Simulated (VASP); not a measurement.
Write the native input for VASP 6.6.1 that does the following.

```yaml
Task: single point
Functional: revPBE
Potentials_or_basis: VASP PAW PBE potentials, release 64 (Y_sv)
Cutoff: 500 eV
k_mesh: 9 × 9 × 9
Occupations: fermi-dirac, width 0.1 eV
Spin: no spin polarisation
Dipole_correction: no
Further_INCAR_settings: ALGO = Normal; EDIFF = 1e-06; NBANDS = 18
```

The structure of Y lies in POSCAR:

```
Y
1.0
    0.0000000000      3.5186462871      3.5186462871
    3.5186462871      0.0000000000      3.5186462871
    3.5186462871      3.5186462871      0.0000000000
Y
2
Direct
    0.1250000000      0.1250000000      0.1250000000
    0.8750000000      0.8750000000      0.8750000000
```

This isn't the form of Y at room conditions, which is hcp.

One way to write it, as run:

INCAR

```
SYSTEM = Y
ALGO     = Normal         ! electronic algorithm
EDIFF    = 1E-6           ! SCF threshold, eV
ENCUT    = 500            ! plane-wave cutoff, eV
GGA      = RE             ! functional
GGA_COMPAT= .FALSE.      
ISIF     = 2              ! what is computed and relaxed
ISMEAR   = -1             ! smearing method
LASPH    = .TRUE.         ! aspherical terms in the spheres
LCHARG   = .FALSE.        ! write CHGCAR
LREAL    = .FALSE.        ! projectors in reciprocal space
LWAVE    = .FALSE.        ! write WAVECAR
NBANDS   = 18             ! bands
NELM     = 120            ! most SCF steps
PREC     = Accurate       ! precision mode
SIGMA    = 0.1            ! smearing width, eV
```

KPOINTS

```
k-points
0
G
  9 9 9
  0 0 0
```

Potentials or basis: VASP PAW PBE potentials, release 64 (Y_sv).

The run is started by

```console
$ cat potpaw_PBE.64/Y_sv/POTCAR > POTCAR
$ mpirun -np 1 vasp_std > vasp.out
```

It gave:

* Pressure: 0.9 GPa
* Band gap on the k mesh: zero (bands 11 and 12 overlap by 0.58 eV)

Caveat: the PAW data sets were made with another functional, which shifts forces and pressure a little.

It took 58 s on 1 thread of Intel(R) Xeon(R) Processor (Emerald Rapids), on a shared host, peak memory 0.23 GiB.
